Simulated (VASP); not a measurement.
Set up this calculation in VASP 6.6.1, as the native input.

```yaml
Task: single point
Functional: PBE
Potentials_or_basis: VASP PAW PBE potentials, release 64 (Ca_sv, S)
Cutoff: 500 eV
k_mesh: 7 × 7 × 7
Occupations: methfessel-paxton, width 0.01 eV
Spin: no spin polarisation
Dipole_correction: no
Further_INCAR_settings: ALGO = Normal; EDIFF = 1e-06; NBANDS = 15
```

The structure of CaS lies in POSCAR:

```
CaS
1.0
    0.0000000000      2.8430000000      2.8430000000
    2.8430000000      0.0000000000      2.8430000000
    2.8430000000      2.8430000000      0.0000000000
Ca S
1 1
Direct
    0.0000000000      0.0000000000      0.0000000000
    0.5000000000      0.5000000000      0.5000000000
```

These files were run (other wordings do the same):

INCAR

```
  PREC = Accurate
  ENCUT = 500
  EDIFF = 1E-6
  ISMEAR = 1
  SIGMA = 0.01
  LREAL = False
  LASPH = True
  NELM = 120
  ALGO = Normal
  ISIF = 2
  LWAVE = False
  LCHARG = False
  GGA = PE
  NBANDS = 15
  GGA_COMPAT = False
```

KPOINTS

```
Automatic mesh
0
Gamma
  7 7 7
```

Potentials or basis: VASP PAW PBE potentials, release 64 (Ca_sv, S).

Launch:

```sh
$ cat potpaw_PBE.64/Ca_sv/POTCAR potpaw_PBE.64/S/POTCAR > POTCAR
$ mpirun -np 1 vasp_std > vasp.out
```

Results of the run:

```json
{
 "Pressure": "1.0 GPa",
 "Band gap on the k mesh": "2.41 eV (least direct gap 3.20 eV)"
}
```

Caveat: an odd mesh through Γ misses points on the zone boundary, where band edges can lie.

Run time: 28 s on 1 thread of Intel Xeon 8259CL, with other jobs on the host, peak memory 0.17 GiB.
